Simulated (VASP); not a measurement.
# CaRu2O4 (P1) in VASP: relaxation of cell and atoms with PBE

Aim: the relaxation of cell and atoms of CaRu2O4 with PBE.

All numbers are computed with VASP 6.6.1; they aren't measurements. Logs are shortened: lines on timing, memory, paths and dates and some standing lists are left out, and cuts for length are marked.

## Step 1: The cell of the first run

The typed cell holds 7 atoms: a = 3.245 Å, b = 4.579 Å, c = 5.759 Å, α = 90.08°, β = 90.04°, γ = 90.63°.

## Step 2: Relaxation of cell and atoms, PBE

INCAR

```
PREC = Accurate
ENCUT = 600
EDIFF = 1E-6
ISMEAR = 0
SIGMA = 0.2
LREAL = F
LASPH = T
NELM = 100
ALGO = Normal
ISIF = 3
LWAVE = F
LCHARG = F
GGA = PE
IBRION = 2
NSW = 80
EDIFFG = -0.025
```

KPOINTS

```
regular mesh
0
Gamma
  6 6 4
```

POSCAR

```
CaRu2O4
1.0
    0.0176800824     -3.2451971952      0.0012852444
   -4.5786897964      0.0253018961     -0.0162786247
    0.0286558678      0.0020083169     -5.7592407247
Ca Ru O
1 2 4
Direct
    0.0205335780      0.9804966052      0.4667303046
    0.9222573262      1.0065289953      0.9486460311
    0.5373121450      0.5401626317      0.0411949355
    0.4837220439      0.8572514249      0.2239488388
    0.4455674655      0.1367271804      0.7855052569
    0.0427899165      0.3523275046      0.2306186260
    1.0478175249      0.6265056578      0.8033560071
```

Potentials or basis: VASP PAW PBE potentials, release 64 (Ca_sv, Ru_pv, O).

The run is started by

```
$ cat potpaw_PBE.64/Ca_sv/POTCAR potpaw_PBE.64/Ru_pv/POTCAR potpaw_PBE.64/O/POTCAR > POTCAR
$ mpirun -np 1 vasp_std > vasp.out
```

OUTCAR:

```text
PREC = Accurate
   ENCUT = 600
   EDIFF = 1E-6
   ISMEAR = 0
   LREAL = F
   LASPH = T
   NELM = 100
   ISIF = 3
   GGA = PE
   IBRION = 2
   NSW = 80
   EDIFFG = -0.025

 ion  position               nearest neighbor table
   1  0.021  0.980  0.467-   4 2.13   6 2.18   4 2.30   5 2.40   7 2.53   2 2.80   2 3.00
   2  0.922  0.007  0.949-   5 1.91   7 1.98   5 2.03   4 2.23   6 2.30   4 2.52   3 2.52   1 2.80
                             3 2.81   3 2.99   1 3.00   3 3.18
   3  0.537  0.540  0.041-   4 1.80   6 2.12   7 2.14   6 2.16   7 2.18   5 2.38   2 2.52   2 2.81
                             2 2.99   2 3.18
   4  0.484  0.857  0.224-   3 1.80   1 2.13   2 2.23   1 2.30   2 2.52
   5  0.446  0.137  0.786-   2 1.91   2 2.03   3 2.38   1 2.40
   6  0.043  0.352  0.231-   3 2.12   3 2.16   1 2.18   2 2.30
   7  0.048  0.627  0.803-   2 1.98   3 2.14   3 2.18   1 2.53

  LATTYP: Found a triclinic cell.
 ALAT       =     5.5830780175
 B/A-ratio  =     0.5812646000
 C/A-ratio  =     1.0315658042
 COS(alpha) =     0.0007176299
 COS(beta)  =     0.0015803534
 COS(gamma) =     0.5722637146

  Lattice vectors:

 A1 = (  -4.5610097140,  -3.2198952991,  -0.0149933803)
 A2 = (   0.0176800824,  -3.2451971952,   0.0012852444)
 A3 = (  -0.0286558678,  -0.0020083169,   5.7592407247)

Analysis of symmetry for initial positions (statically):
=====================================================================
 Subroutine PRICEL returns:
 Original cell was already a primitive cell.

 Routine SETGRP: Setting up the symmetry group for a
 triclinic supercell.

 Subroutine GETGRP returns: Found  1 space group operations
 (whereof  1 operations were pure point group operations)
 out of a pool of  2 trial point group operations.

The static configuration has the point symmetry C_1 .

Analysis of symmetry for dynamics (positions and initial velocities):
=====================================================================
 Subroutine PRICEL returns:
 Original cell was already a primitive cell.

 Routine SETGRP: Setting up the symmetry group for a
 triclinic supercell.

 Subroutine GETGRP returns: Found  1 space group operations
 (whereof  1 operations were pure point group operations)
 out of a pool of  2 trial point group operations.

The dynamic configuration has the point symmetry C_1 .

 Subroutine INISYM returns: Found  1 space group operations
 (whereof  1 operations are pure point group operations),
 and found     1 'primitive' translations

----------------------------------------------------------------------------------------

                                     Primitive cell

  volume of cell :      85.5741

  direct lattice vectors                    reciprocal lattice vectors
     0.017680082 -3.245197195  0.001285244    -0.001702467 -0.308157005 -0.000115929
    -4.578689796  0.025301896 -0.016278625    -0.218405803 -0.001190322 -0.001087122
     0.028655868  0.002008317 -5.759240725     0.000616949 -0.000065404 -0.173630952

  length of vectors
     3.245245611  4.578788642  5.759312365     0.308161730  0.218411752  0.173632061

  position of ions in fractional coordinates (direct lattice)
     0.020533578  0.980496605  0.466730305
     0.922257326  0.006528995  0.948646031
     0.537312145  0.540162632  0.041194936
     0.483722044  0.857251425  0.223948839
     0.445567465  0.136727180  0.785505257
     0.042789916  0.352327505  0.230618626
     0.047817525  0.626505658  0.803356007

  ion indices of the primitive-cell ions
   primitive index   ion index
                 1           1
                 2           2
                 3           3
                 4           4
                 5           5
                 6           6
                 7           7

----------------------------------------------------------------------------------------

 KPOINTS: regular mesh

Automatic generation of k-mesh.
 Grid dimensions read from file:
 generate k-points for:    6    6    4

 Generating k-lattice:

  Cartesian coordinates                     Fractional coordinates (reciprocal lattice)
    -0.000283745 -0.051359501 -0.000019321     0.166666667  0.000000000  0.000000000
    -0.036400967 -0.000198387 -0.000181187     0.000000000  0.166666667  0.000000000
     0.000154237 -0.000016351 -0.043407738     0.000000000  0.000000000  0.250000000

  Length of vectors
     0.051360288  0.036401959  0.043408015

  Shift w.r.t. Gamma in fractional coordinates (k-lattice)
     0.000000000  0.000000000  0.000000000

 Subroutine IBZKPT returns following result:
 ===========================================

 Found     76 irreducible k-points:

 Following reciprocal coordinates:
            Coordinates               Weight
  0.000000  0.000000  0.000000      1.000000
  0.166667  0.000000 -0.000000      2.000000
  0.333333  0.000000  0.000000      2.000000
  0.500000 -0.000000  0.000000      1.000000
  0.000000  0.166667  0.000000      2.000000
  0.166667  0.166667  0.000000      2.000000
[... 16 lines left out ...]
  0.333333 -0.000000  0.250000      2.000000
  0.500000 -0.000000  0.250000      2.000000
 [... further k-points ...]
   k-points           NKPTS =     76   k-points in BZ     NKDIM =     76   number of bands    NBANDS=     37
   number of dos      NEDOS =    301   number of ions     NIONS =      7
   total plane-waves  NPLWV =  53760
   dimension x,y,z NGX =    28 NGY =   40 NGZ =   48
   dimension x,y,z NGXF=    56 NGYF=   80 NGZF=   96
   ions per type =               1   2   4
   NGX,Y,Z   is equivalent  to a cutoff of  14.34, 14.52, 13.86 a.u.
   NGXF,Y,Z  is equivalent  to a cutoff of  28.69, 29.05, 27.71 a.u.
 SYSTEM =  unknown system
   PREC   = accura    normal or accurate (medium, high low for compatibility)
   ISTART =      0    job   : 0-new  1-cont  2-samecut
   ICHARG =      2    charge: 1-file 2-atom 10-const
   ISPIN  =      1    spin polarized calculation?
   LNONCOLLINEAR =      F non collinear calculations
   LSORBIT =      F    spin-orbit coupling
   LASPH  =      T    aspherical Exc in radial PAW
   ENCUT  =  600.0 eV  44.10 Ry    6.64 a.u.   6.48  9.14 11.50*2*pi/ulx,y,z
   NELM   =    100;   NELMIN=  2; NELMDL= -5     # of ELM steps
   EDIFF  = 0.1E-05   stopping-criterion for ELM
   LREAL  =      F    real-space projection
   EDIFFG = -.3E-01   stopping-criterion for IOM
   NSW    =     80    number of steps for IOM
   IBRION =      2    ionic relax: 0-MD 1-quasi-New 2-CG
   NFREE  =      1    steps in history (QN), initial steepest desc. (CG)
   ISIF   =      3    stress and relaxation
   ISYM   =      2    0-nonsym 1-usesym 2-fastsym
   POTIM  = 0.5000    time-step for ionic-motion
   TEBEG  =    0.0;   TEEND  =   0.0 temperature during run
   PSTRESS=    0.0 pullay stress
   NELECT =      62.0000    total number of electrons
   NUPDOWN=      -1.0000    fix difference up-down
   EMIN   =  10.00;   EMAX   =-10.00  energy-range for DOS
   EFERMI =   0.00;   METHOD = LEGACY
   ISMEAR =     0;   SIGMA  =   0.20  broadening in eV -4-tet -1-fermi 0-gaus
   EFERMI_NEDOS =   21; number of points for ismear=-14 and -15
   IALGO  =     38    algorithm
   IMIX   =      4    mixing-type and parameters
     AMIX     =   0.40;   BMIX     =  1.00
     AMIX_MAG =   1.60;   BMIX_MAG =  1.00
  volume/ion in A,a.u.               =      12.22        82.50
  Fermi-wavevector in a.u.,A,eV,Ry     =   1.470363  2.778584 29.415369  2.161969
  Thomas-Fermi vector in A             =   2.585629
   LORBIT       =      0    0 simple, 1 ext, 2 COOP (PROOUT), +10 PAW based schemes
   GGA     = PE    functional components
   LHFCALC =     F    Hartree Fock is set to
   AEXX    =    0.0000 exact exchange contribution
   IVDW    =     0    specifies the selected vdW correction
   LEPSILON=     F    determine dielectric tensor
   LRPA    =     F    only Hartree local field effects (RPA)
 conjugate gradient relaxation of ions
 non-spin polarized calculation
 Gauss-broadening in eV      SIGMA  =   0.20
  energy-cutoff  :      600.00
  volume of cell :       85.57
 maximum number of plane-waves:      2878
 NGX is ok and might be reduce to    28

--------------------------------------- Ionic step        1  -------------------------------------------

 number of electron      62.0000002 magnetization

 Free energy of the ion-electron system (eV)
  ---------------------------------------------------
  ext. energy  EPLUGINS =         0.00000000
  ---------------------------------------------------
  free energy    TOTEN  =       -47.37977018 eV

  energy without entropy =      -47.26780900  energy(sigma->0) =      -47.32378959

------------------------ aborting loop because EDIFF is reached ----------------------------------------

  FORCE on cell =-STRESS in cart. coord.  units (eV):
  Direction    XX          YY          ZZ          XY          YZ          ZX
  --------------------------------------------------------------------------------------
  -------------------------------------------------------------------------------------
  Total        9.3600616      2.6393457      3.2385188     -1.1339493      0.0318552      2.3309385
  in kB      175.2456307     49.4156798     60.6338175    -21.2305924      0.5964159     43.6414638
  external PRESSURE =      95.0983760 kB  Pullay stress =       0.0000000 kB
[... 104 lines left out ...]
  FREE ENERGIE OF THE ION-ELECTRON SYSTEM (eV)
  ---------------------------------------------------
  free  energy   TOTEN  =       -48.5223890468 eV

  energy  without entropy=      -48.4293322621  energy(sigma->0) =      -48.47586065

[... ionic steps 4 to 23 ...]

--------------------------------------- Ionic step       24  -------------------------------------------

 number of electron      62.0000008 magnetization

------------------------ aborting loop because EDIFF is reached ----------------------------------------

  FORCE on cell =-STRESS in cart. coord.  units (eV):
  Direction    XX          YY          ZZ          XY          YZ          ZX
  --------------------------------------------------------------------------------------
  -------------------------------------------------------------------------------------
  Total       -0.0130770      0.0140491      0.1087764     -0.0459841      0.0139236     -0.0396023
  in kB       -0.2458965      0.2641740      2.0453963     -0.8646699      0.2618142     -0.7446685
  external PRESSURE =       0.6878913 kB  Pullay stress =       0.0000000 kB
[... 67 lines left out ...]
  energy  without entropy=      -49.6033689001  energy(sigma->0) =      -49.62960265

--------------------------------------- Ionic step       26  -------------------------------------------

 number of electron      62.0000011 magnetization

 Free energy of the ion-electron system (eV)
  ---------------------------------------------------
  ext. energy  EPLUGINS =         0.00000000
  ---------------------------------------------------
  free energy    TOTEN  =       -49.65611332 eV

  energy without entropy =      -49.60401303  energy(sigma->0) =      -49.63006318

 E-fermi :   6.8261     XC(G=0): -11.2625

 val. band max:        6.8220846341   @ k =  -0.0000  -0.1667   0.2500
 cond. band min:       6.8284182500   @ k =   0.0000   0.1667   0.2500
 fundamental gap:      0.0063336159
 Fermi energy:         6.8261352217

 k-point     1 :       0.0000    0.0000    0.0000
  band No.  band energies     occupation
      1     -37.1637      2.00000
      2     -36.9569      2.00000
      3     -36.8884      2.00000
      4     -36.6489      2.00000
      5     -36.5830      2.00000
      6     -36.3632      2.00000
[... 949 lines left out ...]
     36       8.7914      0.00000
     37      10.7274      0.00000

 [... further k-points ...]

------------------------ aborting loop because EDIFF is reached ----------------------------------------

  FORCE on cell =-STRESS in cart. coord.  units (eV):
  Direction    XX          YY          ZZ          XY          YZ          ZX
  --------------------------------------------------------------------------------------
  -------------------------------------------------------------------------------------
  Total       -0.0936794     -0.1620955     -0.1362517     -0.0227140     -0.0295958     -0.0254142
  in kB       -1.7600976     -3.0455350     -2.5599682     -0.4267633     -0.5560615     -0.4774956
  external PRESSURE =      -2.4552003 kB  Pullay stress =       0.0000000 kB
[... 22 lines left out ...]
  FREE ENERGIE OF THE ION-ELECTRON SYSTEM (eV)
  ---------------------------------------------------
  free  energy   TOTEN  =       -49.6561133227 eV

  energy  without entropy=      -49.6040130311  energy(sigma->0) =      -49.63006318

 reached required accuracy - stopping structural energy minimisation
```

Wall time 44 min (1 thread of Intel Xeon 6975P-C (Granite Rapids), shared host); peak memory 0.42 GiB.

Results:

```yaml
Free_energy: -49.6561 eV
Relaxed_volume: 12.18 Å³/atom
Relaxed_cell: a = 3.221 Å, b = 4.610 Å, c = 5.744 Å, α = 90.51°, β = 89.98°, γ = 89.83°
Space_group_after_relaxing_to_0.1_Å: P2/m (No. 10)
Energy_gained_by_relaxing: 325.2 meV/atom
Ionic_steps: 26
Pressure_after_relaxing: -0.2 GPa
Largest_force_after_relaxing: 0.023 eV/Å
Band_gap_on_the_k_mesh: zero (bands 31 and 32 overlap by 1.40 eV)
```

Forces in eV/Å, atoms in the order of the input:
```
Ca  -0.011  0.019  0.003
Ru   0.005  0.000  0.005
Ru  -0.011  0.004 -0.014
O    0.011 -0.003  0.007
O   -0.008 -0.003 -0.011
O   -0.004 -0.003  0.015
O    0.018 -0.014 -0.005
```

Stress tensor (GPa, compression positive):
```
-0.18 -0.04 -0.05
-0.04 -0.30 -0.06
-0.05 -0.06 -0.26
```

Step by step:
| step | energy change (eV) | largest force (eV/Å) | pressure (GPa) | volume (Å³) |
| --- | --- | --- | --- | --- |
| 1 | 0.0000 | 6.7306 | 9.51 | 85.57 |
| 2 | -0.9058 | 2.0975 | -13.69 | 94.79 |
| 3 | -1.1426 | 2.3288 | -8.62 | 90.94 |
| 4 | -1.8043 | 1.2856 | 3.82 | 85.31 |
| 5 | -1.8061 | 1.2860 | 3.05 | 85.55 |
| 6 | -2.0666 | 0.8604 | 0.93 | 86.48 |
| 7 | -2.0693 | 0.8557 | 0.88 | 86.58 |
| 8 | -2.1699 | 0.4040 | -2.56 | 87.57 |
| 9 | -2.1728 | 0.4199 | -3.15 | 87.77 |
| 10 | -2.2129 | 0.4791 | 1.70 | 85.34 |
| 11 | -2.2149 | 0.4229 | 0.79 | 85.76 |
| 12 | -2.2457 | 0.3071 | 0.28 | 85.53 |
| 13 | -2.2497 | 0.4117 | 0.06 | 85.42 |
| 14 | -2.2645 | 0.1960 | -0.46 | 85.38 |
| 15 | -2.2650 | 0.1921 | -0.59 | 85.37 |
| 16 | -2.2687 | 0.1204 | 1.07 | 84.76 |
| 17 | -2.2692 | 0.1237 | 0.63 | 84.92 |
| 18 | -2.2722 | 0.1020 | -0.07 | 85.25 |
| 19 | -2.2723 | 0.1031 | -0.20 | 85.33 |
| 20 | -2.2743 | 0.0735 | -0.10 | 85.29 |
| 21 | -2.2746 | 0.0731 | -0.06 | 85.28 |
| 22 | -2.2743 | 0.1123 | 0.05 | 85.24 |
| 23 | -2.2747 | 0.0829 | -0.04 | 85.27 |
| 24 | -2.2760 | 0.0498 | 0.07 | 85.21 |
| 25 | -2.2761 | 0.0626 | 0.12 | 85.18 |
| 26 | -2.2763 | 0.0229 | -0.25 | 85.27 |

Final structure:
```
CELL_PARAMETERS angstrom
-0.00393 -3.22081 -0.00024
-4.60989 -0.00833 0.00069
0.05000 -0.00120 -5.74333
ATOMIC_POSITIONS crystal
Ca 0.00163 0.99862 0.49993
Ru 0.99989 0.00045 0.00004
Ru 0.49959 0.49997 0.99992
O 0.50043 0.86944 0.21139
O 0.49973 0.13090 0.78825
O 0.99982 0.36620 0.20792
O 0.99891 0.63442 0.79255
```
